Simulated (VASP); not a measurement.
# MoSeS in VASP: single point with PBEsol+D3(BJ)

Aim: the single point of MoSeS with PBEsol+D3(BJ).

Everything below comes from runs of VASP 6.6.1. Logs are shortened: lines on timing, memory, paths and dates and some standing lists are left out, and cuts for length are marked.

### 1 The cell of the first run

The cell holds a slab with vacuum, 3 atoms: a = 3.176 Å, b = 3.176 Å, c = 24.520 Å, α = 90.00°, β = 90.00°, γ = 120.00°.

### 2 Single point, PBEsol+D3(BJ)

Input file INCAR:

```
SYSTEM = MoSeS
  PREC = Accurate
  ENCUT = 400
  EDIFF = 1E-6
  ISMEAR = 0
  SIGMA = 0.04
  LREAL = .FALSE.
  LASPH = .TRUE.
  NELM = 120
  ALGO = Normal
  ISIF = 2
  LWAVE = .FALSE.
  LCHARG = .TRUE.
  LDIPOL = .TRUE.
  IDIPOL = 3
  DIPOL = 0.5 0.5 0.619
  GGA = PS
  IVDW = 12
  LELF = .TRUE.
  LVHAR = .TRUE.
  LVACPOTAV = .TRUE.
  NBANDS = 20
  GGA_COMPAT = .FALSE.
  NELMDL = -8
```

Input file KPOINTS:

```
Automatic mesh
0
G
  12 12 1
  0 0 0
```

Input file POSCAR:

```
MoSeS
1.0
    3.1756142013      0.0000000000      0.0000000000
   -1.5878071007      2.7501625710      0.0000000000
    0.0000000000      0.0000000000     24.5200000000
S Mo Se
1 1 1
Direct
    0.3333333333      0.6666666667      0.5542056955
    0.6666666667      0.3333333333      0.6164823236
    0.3333333333      0.6666666667      0.6859420227
```

Potentials or basis: VASP PAW PBE potentials, release 64 (S, Mo_sv, Se).

On the command line:

```sh
cat potpaw_PBE.64/S/POTCAR potpaw_PBE.64/Mo_sv/POTCAR potpaw_PBE.64/Se/POTCAR > POTCAR
mpirun -np 1 vasp_std > vasp.out
```

OUTCAR:

```text
SYSTEM = MoSeS
   PREC = Accurate
   ENCUT = 400
   EDIFF = 1E-6
   ISMEAR = 0
   LREAL = .FALSE.
   LASPH = .TRUE.
   NELM = 120
   ISIF = 2
   GGA = PS
   IVDW = 12
   NELMDL = -8
 IVDW          = 12

 ion  position               nearest neighbor table
   1  0.333  0.667  0.554-   2 2.39   2 2.39   2 2.39
   2  0.667  0.333  0.616-   1 2.39   1 2.39   1 2.39   3 2.50   3 2.50   3 2.50
   3  0.333  0.667  0.686-   2 2.50   2 2.50   2 2.50

  LATTYP: Found a hexagonal cell.
 ALAT       =     3.1756142013
 C/A-ratio  =     7.7213409582

  Lattice vectors:

 A1 = (   3.1756142013,   0.0000000000,   0.0000000000)
 A2 = (  -1.5878071007,   2.7501625710,   0.0000000000)
 A3 = (   0.0000000000,   0.0000000000,  24.5200000000)

Analysis of symmetry for initial positions (statically):
=====================================================================
 Subroutine PRICEL returns:
 Original cell was already a primitive cell.

 Routine SETGRP: Setting up the symmetry group for a
 hexagonal supercell.

 Subroutine GETGRP returns: Found  6 space group operations
 (whereof  6 operations were pure point group operations)
 out of a pool of 24 trial point group operations.

The static configuration has the point symmetry C_3v.

Analysis of symmetry for dynamics (positions and initial velocities):
=====================================================================
 Subroutine PRICEL returns:
 Original cell was already a primitive cell.

 Routine SETGRP: Setting up the symmetry group for a
 hexagonal supercell.

 Subroutine GETGRP returns: Found  6 space group operations
 (whereof  6 operations were pure point group operations)
 out of a pool of 24 trial point group operations.

The dynamic configuration has the point symmetry C_3v.

 Subroutine INISYM returns: Found  6 space group operations
 (whereof  6 operations are pure point group operations),
 and found     1 'primitive' translations

----------------------------------------------------------------------------------------

                                     Primitive cell

  volume of cell :     214.1443

  direct lattice vectors                    reciprocal lattice vectors
     3.175614201  0.000000000  0.000000000     0.314899713  0.181807434  0.000000000
    -1.587807101  2.750162571  0.000000000     0.000000000  0.363614868  0.000000000
     0.000000000  0.000000000 24.520000000     0.000000000  0.000000000  0.040783034

  length of vectors
[... 81 lines left out ...]
   NSW    =      0    number of steps for IOM
   IBRION =     -1    ionic relax: 0-MD 1-quasi-New 2-CG
   NFREE  =      0    steps in history (QN), initial steepest desc. (CG)
   ISIF   =      2    stress and relaxation
   ISYM   =      2    0-nonsym 1-usesym 2-fastsym
   POTIM  = 0.5000    time-step for ionic-motion
   TEBEG  =    0.0;   TEEND  =   0.0 temperature during run
   PSTRESS=    0.0 pullay stress
   NELECT =      26.0000    total number of electrons
   NUPDOWN=      -1.0000    fix difference up-down
   EMIN   =  10.00;   EMAX   =-10.00  energy-range for DOS
   EFERMI =   0.00;   METHOD = LEGACY
   ISMEAR =     0;   SIGMA  =   0.04  broadening in eV -4-tet -1-fermi 0-gaus
   EFERMI_NEDOS =   21; number of points for ismear=-14 and -15
   IALGO  =     38    algorithm
   IMIX   =      4    mixing-type and parameters
     AMIX     =   0.40;   BMIX     =  1.00
     AMIX_MAG =   1.60;   BMIX_MAG =  1.00
  volume/ion in A,a.u.               =      71.38       481.71
  Fermi-wavevector in a.u.,A,eV,Ry     =   0.810644  1.531896  8.940993  0.657144
  Thomas-Fermi vector in A             =   1.919858
   LORBIT       =      0    0 simple, 1 ext, 2 COOP (PROOUT), +10 PAW based schemes
   GGA     = PS    functional components
   LHFCALC =     F    Hartree Fock is set to
   AEXX    =    0.0000 exact exchange contribution
   IVDW    =    12    specifies the selected vdW correction
   LEPSILON=     F    determine dielectric tensor
   LRPA    =     F    only Hartree local field effects (RPA)
 non-spin polarized calculation
 Gauss-broadening in eV      SIGMA  =   0.04
  energy-cutoff  :      400.00
  volume of cell :      214.14
 maximum number of plane-waves:      3918
 NGX is ok and might be reduce to    24
   NGX = 11   NGY = 11   NGZ = 79

 dipolmoment           0.000000      0.000000      0.000018 electrons x Angstroem

 number of electron      25.9999999 magnetization

 dipolmoment           0.000000      0.000000     -0.034350 electrons x Angstroem

 Free energy of the ion-electron system (eV)
  ---------------------------------------------------
  ext. energy  EPLUGINS =         0.00000000
  ---------------------------------------------------
  free energy    TOTEN  =       -22.47188314 eV

  energy without entropy =      -22.47188314  energy(sigma->0) =      -22.47188314

 E-fermi :  -2.2774     XC(G=0):  -3.2674

 val. band max:       -2.4663179223   @ k =   0.3333   0.3333   0.0000
 cond. band min:      -0.7363776836   @ k =   0.1667   0.1667   0.0000
 fundamental gap:      1.7299402386
 Fermi energy:        -2.2774094713

 k-point     1 :       0.0000    0.0000    0.0000
  band No.  band energies     occupation
      1     -63.0971      2.00000
      2     -37.3370      2.00000
      3     -37.0618      2.00000
      4     -37.0618      2.00000
      5     -16.9372      2.00000
      6     -15.5538      2.00000
[... 426 lines left out ...]
     19       4.7238      0.00000
     20       7.0053      0.00000

------------------------ aborting loop because EDIFF is reached ----------------------------------------

 Edisp (eV)   -0.81159

 E8    (eV) :    -0.5435

  FORCE on cell =-STRESS in cart. coord.  units (eV):
  Direction    XX          YY          ZZ          XY          YZ          ZX
  --------------------------------------------------------------------------------------
  -------------------------------------------------------------------------------------
  Total       0.01778     0.01778     0.13250    -0.00000     0.00000     0.00000
  in kB       0.13305     0.13305     0.99133    -0.00000     0.00000     0.00000
  external pressure =        0.42 kB  Pullay stress =        0.00 kB

 VOLUME and BASIS-vectors are now :
 -----------------------------------------------------------------------------
  energy-cutoff  :      400.00
  volume of cell :      214.14
      direct lattice vectors                 reciprocal lattice vectors
     3.175614201  0.000000000  0.000000000     0.314899713  0.181807434  0.000000000
    -1.587807101  2.750162571  0.000000000     0.000000000  0.363614868  0.000000000
     0.000000000  0.000000000 24.520000000     0.000000000  0.000000000  0.040783034

 POSITION                                       TOTAL-FORCE (eV/Angst)
 -----------------------------------------------------------------------------------
     -0.00000      1.83344     13.58912         0.000000      0.000000     -0.079912
      1.58781      0.91672     15.11615        -0.000000     -0.000000      0.004867
     -0.00000      1.83344     16.81930         0.000000      0.000000      0.075045
 -----------------------------------------------------------------------------------
    total drift:                               -0.000000      0.000000     -0.000306

  FREE ENERGIE OF THE ION-ELECTRON SYSTEM (eV)
  ---------------------------------------------------
  free  energy   TOTEN  =       -23.2834732211 eV

  energy  without entropy=      -23.2834732211  energy(sigma->0) =      -23.28347322

 vacuum level on the upper side and lower side of the slab         2.821         3.532
```

OSZICAR:

```text
N       E                     dE             d eps       ncg     rms          rms(c)
DAV:   1     0.127814688648E+03    0.12781E+03   -0.12088E+04  1048   0.821E+02
DAV:   2    -0.133888707968E+02   -0.14120E+03   -0.13898E+03  1024   0.201E+02
DAV:   3    -0.236024614138E+02   -0.10214E+02   -0.10140E+02  1028   0.483E+01
[... 17 lines left out ...]
DAV:  21    -0.224718208101E+02   -0.16515E-04   -0.23353E-07   740   0.274E-03    0.246E-03
DAV:  22    -0.224718646969E+02   -0.43887E-04   -0.21439E-06   804   0.477E-03    0.196E-03
DAV:  23    -0.224718710574E+02   -0.63605E-05   -0.84592E-08   716   0.119E-03    0.169E-03
DAV:  24    -0.224718823741E+02   -0.11317E-04   -0.43133E-07   688   0.172E-03    0.439E-04
DAV:  25    -0.224718831379E+02   -0.76380E-06   -0.11829E-08   584   0.426E-04
   1 F= -.23283473E+02 E0= -.23283473E+02  d E =-.645131E-13
```

Run time: 1.8 min. Hardware: 1 thread of Intel Xeon 8481C, shared host; peak memory 0.3 GiB.

Results:

| Item | Value |
| --- | --- |
| Free energy | -23.2835 eV |
| Largest force | 0.080 eV/Å |
| Band gap on the k mesh | 1.73 eV (least direct gap 1.80 eV) |
| Dispersion energy per atom | -0.271 eV |

Forces on the atoms (eV/Å):
```
S    0.000  0.000 -0.080
Mo   0.000  0.000  0.005
Se   0.000  0.000  0.075
```

Caveat: the PAW data sets were made with another functional, which shifts forces and pressure a little.
